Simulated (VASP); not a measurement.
# H5C16O: single point with PBE

System: H5C16O, a slab with vacuum.

```
CELL_PARAMETERS angstrom
5.04874 0.00000 0.00000
2.52437 4.37234 0.00000
0.00000 0.00000 16.67643
ATOMIC_POSITIONS crystal
H 0.16667 0.16666 0.05996
H 0.66668 0.16666 0.05996
H 0.16667 0.66667 0.05996
H 0.66666 0.66667 0.05996
H 0.02246 0.46547 0.33906
C 0.16667 0.16666 0.12593
C 0.66668 0.16666 0.12593
C 0.16667 0.66667 0.12593
C 0.66666 0.66667 0.12593
C 0.83334 0.33332 0.15683
C 0.33334 0.33332 0.15683
C 0.83334 0.83333 0.15683
C 0.33334 0.83333 0.15683
C 0.90045 0.43679 0.26509
C 0.27509 0.26871 0.25194
C 0.89939 0.74983 0.26502
C 0.30473 0.84152 0.23653
C 0.92062 0.95126 0.28860
C 0.57323 0.76740 0.26651
C 0.06866 0.49278 0.25826
C 0.32664 0.58888 0.28749
O 0.07723 0.03478 0.37705
```

| Quantity | Value |
| --- | --- |
| Program | VASP 6.6.1 |
| Task | single point |
| Functional | PBE |
| Potentials or basis | VASP PAW PBE potentials, release 64 (H, C, O) |
| Cutoff | 520 eV |
| k mesh | 2 × 2 × 1 |
| Occupations | fermi-dirac, width 0.05 eV |
| Spin | collinear spin, ferromagnetic start |
| Starting moments | [0.0, 0.0, 0.0, 0.0, 0.0, 0.0, 0.0, 0.0, 0.0, 0.0, 0.0, 0.0, 0.0, 0.0, 0.0, 0.0, 0.0, 0.0, 0.0, 0.0, 0.0, 1.0] μB |
| Dipole correction | no |
| Further INCAR settings | ALGO = Normal; EDIFF = 1e-06; NBANDS = 58; NELMDL = -8 |

| Property | Result |
| --- | --- |
| Largest force | 53.482 eV/Å |
| Net moment | 0.65 μB per cell |
| Site moments | H -0.00, +0.00 (each value once); C +0.00, -0.00, +0.01, +0.02, +0.07, +0.08 (each value once); O +0.28 μB |
| Valence electrons inside the program's atomic spheres | H 0.69, 0.68, 0.46 (each value once); C 2.59, 2.57, 2.47, 2.50, 2.71, 2.92, 2.82, 3.20, 2.77, 2.60, 2.55, 4.01, 2.29 (each value once); O 4.71 |

Forces in eV/Å, atoms in the order of the input:
```
H    -0.076   0.064  -0.462
H     0.010  -0.096  -0.330
H    -0.108  -0.171  -0.325
H     0.032  -0.010  -0.404
H    -2.168  -1.339   1.665
C    -0.593   0.518  -0.134
C     0.161  -0.040   3.802
C    -0.310   0.123   0.762
C     0.286  -0.276   1.426
C     0.505  -0.112  -1.849
C    -0.537  -2.198  -1.269
C    -0.269  -0.461  -2.941
C    -1.585   0.903  -8.538
C   -51.721 -12.498   5.386
C    19.733 -24.001  -7.862
C   -15.252  14.095  -9.263
C    -2.247  -2.207   3.971
C    17.376  16.880  12.040
C     5.358  -4.543   5.589
C    29.769  14.594  -1.637
C     4.551   0.730   2.999
O    -2.914   0.046  -2.625
```

Levels at points of the mesh, in eV from the Fermi level:
Spin up:
```csv
k point,band 35,band 36,band 37,band 38,band 39,band 40,band 41,band 42
"(0.00, 0.00, 0.00)",-1.29,-0.89,-0.87,-0.44,0.47,1.34,1.87,2.12
"(0.50, 0.00, 0.00)",-1.28,-0.88,-0.65,-0.22,0.62,1.45,2.04,2.30
"(0.50, 0.50, 0.00)",-0.85,-0.81,-0.38,0.24,1.04,1.60,2.02,2.62
"(0.00, 0.50, 0.00)",-1.54,-0.86,-0.68,-0.30,0.04,0.91,1.94,2.58
```
Spin down:
| k point | band 35 | band 36 | band 37 | band 38 | band 39 | band 40 |
| --- | --- | --- | --- | --- | --- | --- |
| (0.00, 0.00, 0.00) | -1.13 | -0.68 | -0.56 | -0.11 | 0.64 | 1.51 |
| (0.50, 0.00, 0.00) | -1.05 | -0.70 | -0.09 | 0.05 | 0.72 | 1.55 |
| (0.50, 0.50, 0.00) | -0.68 | -0.44 | 0.03 | 0.49 | 1.14 | 1.71 |
| (0.00, 0.50, 0.00) | -1.40 | -0.66 | -0.23 | 0.04 | 0.27 | 0.97 |

Run time: 12 min on 1 thread of AMD EPYC (Zen 3), on a shared host, peak memory 0.64 GiB.

Caveat: the k points lie up to 0.72 Å⁻¹ apart; atoms lie so close that the PAW spheres overlap strongly, which falsifies energies and pressures; there is no dipole correction, which matters where the two faces differ.
